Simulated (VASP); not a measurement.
Hf8CuO16 (a cell with a defect), 25 atoms in the cell. The cell holds a defect, 25 atoms: a = 7.471 Å, b = 6.784 Å, c = 7.336 Å, α = 63.75°, β = 65.72°, γ = 61.72°. 

| Quantity | Value |
| --- | --- |
| Program | VASP 6.6.1 |
| Task | single point |
| Functional | PBE |
| Potentials or basis | VASP PAW PBE potentials, release 64 (Hf_pv, O, Cu) |
| Cutoff | 520 eV |
| k mesh | 1 × 1 × 1, shifted |
| Occupations | fermi-dirac, width 0.01 eV |
| Spin | no spin polarisation |
| Dipole correction | no |
| Charge | 1 |
| Further INCAR settings | ALGO = Normal; EDIFF = 1e-06; NBANDS = 112; NELECT = 186.0 |

Potentials or basis: VASP PAW PBE potentials, release 64 (Hf_pv, O, Cu).

Run with:

```console
$ cat potpaw_PBE.64/Hf_pv/POTCAR potpaw_PBE.64/O/POTCAR potpaw_PBE.64/Cu/POTCAR > POTCAR
$ mpirun -np 1 vasp_std > vasp.out
```

Hardware: 1 thread of Intel Xeon 8481C (shared host).

Problem. How long does it take, and how much memory?

Solution. Run time: 4.9 min on 1 thread of Intel Xeon 8481C, on a shared host, peak memory 0.4 GiB. Counts: scf iterations 21, k points 2.
